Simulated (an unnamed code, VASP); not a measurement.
Two plane-wave programs on P

```xyz
1
Lattice="2.4435 0.0000 0.0000 0.0000 2.4435 0.0000 0.0000 0.0000 2.4435" Properties=species:S:1:pos:R:3 pbc="T T T"
P     0.0000    0.0000    0.0000
```

Alike in both runs: functional PBE; k mesh 8 × 8 × 8; occupations gaussian, width 0.1 eV; no spin polarisation.

The unnamed code relaxed the structure, and its values are those at the end. VASP's run is a single point on that final structure, the one shown.

```csv
,VASP,unnamed code
version,VASP 6.6.1,unnamed code
potentials or method,"VASP PAW PBE potentials, release 64 (P)","scalar-relativistic, plane waves, PAW"
plane-wave cutoff (eV),500,420
valence electrons in the cell,5,5
```

|  | VASP | unnamed code | unnamed code less VASP |
| --- | --- | --- | --- |
| gap on the k mesh at the Fermi level (eV) | none | none | - |
| pressure (GPa) | -0.2 | 0.1 | +0.28 |

A gap of «none» marks a metal or a gap that the smearing closes.

How long it took:

- unnamed code: 2.9 s of wall time on 1 thread of an Intel Xeon Platinum 8488C (Sapphire Rapids), started by `dft run input.yaml --threads 1 --pin off --max-ram 2560MiB --backend cpu --events-out ev --progress --plain --runs-dir out`.

Each run was timed once on a host shared with other jobs, which can slow it. The unnamed code's time covers its whole relaxation, of 5 steps. The unnamed code was a development build.
